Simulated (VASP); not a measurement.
The system is LiTaO3.

```
CELL_PARAMETERS angstrom
2.56698 1.48205 4.60543
-2.56698 1.48205 4.60543
0.00000 -2.96409 4.60543
ATOMIC_POSITIONS crystal
Li 0.71677 0.71677 0.71677
Li 0.21677 0.21677 0.21677
Ta 0.00054 0.00054 0.00054
Ta 0.50054 0.50054 0.50054
O 0.77554 0.38568 0.13327
O 0.88568 0.27554 0.63327
O 0.63327 0.88568 0.27554
O 0.27554 0.63327 0.88568
O 0.38568 0.13327 0.77554
O 0.13327 0.77554 0.38568
```

```yaml
Program: VASP 6.6.1
Task: relaxation of cell and atoms
Functional: PBE
Potentials_or_basis: VASP PAW PBE potentials, release 64 (Li_sv, Ta_pv, O)
Cutoff: 750 eV
k_mesh: 6 × 6 × 6
Occupations: gaussian, width 0.1 eV
Spin: no spin polarisation
```

At the start: pressure 5.1 GPa; volume 10.51 Å³/atom.

How do energy, volume and symmetry change on relaxing?

Over 7 steps the energy falls by 4.2 meV/atom and the volume is 10.81 Å³/atom (+2.8 %); space group R3c (No. 161, to 0.1 Å) before and after.

Step by step:
```tsv
step	energy change (eV)	largest force (eV/Å)	pressure (GPa)	volume (Å³)
1	0.0000	0.1526	5.12	105.12
2	0.0353	0.4902	-6.25	110.32
3	-0.0343	0.1319	0.15	107.22
4	-0.0380	0.0790	0.05	107.54
5	-0.0393	0.0689	-0.03	107.88
6	-0.0408	0.0451	0.03	107.96
7	-0.0421	0.0211	0.14	108.10
```

Final structure:
```
CELL_PARAMETERS angstrom
2.59128 1.49608 4.64751
-2.59128 1.49608 4.64751
0.00000 -2.99215 4.64751
ATOMIC_POSITIONS crystal
Li 0.71734 0.71734 0.71734
Li 0.21734 0.21734 0.21734
Ta 0.00074 0.00074 0.00074
Ta 0.50074 0.50074 0.50074
O 0.77418 0.38285 0.13669
O 0.88285 0.27418 0.63669
O 0.63669 0.88285 0.27418
O 0.27418 0.63669 0.88285
O 0.38285 0.13669 0.77418
O 0.13669 0.77418 0.38285
```

The PBE cell relaxation behind this (10 atoms in its input) needed 14 min of wall time on one MPI rank of Intel Xeon 6975P-C (Granite Rapids). Command: `mpirun -np 1 vasp_std > vasp.out`. The host was shared, so the time is rough.
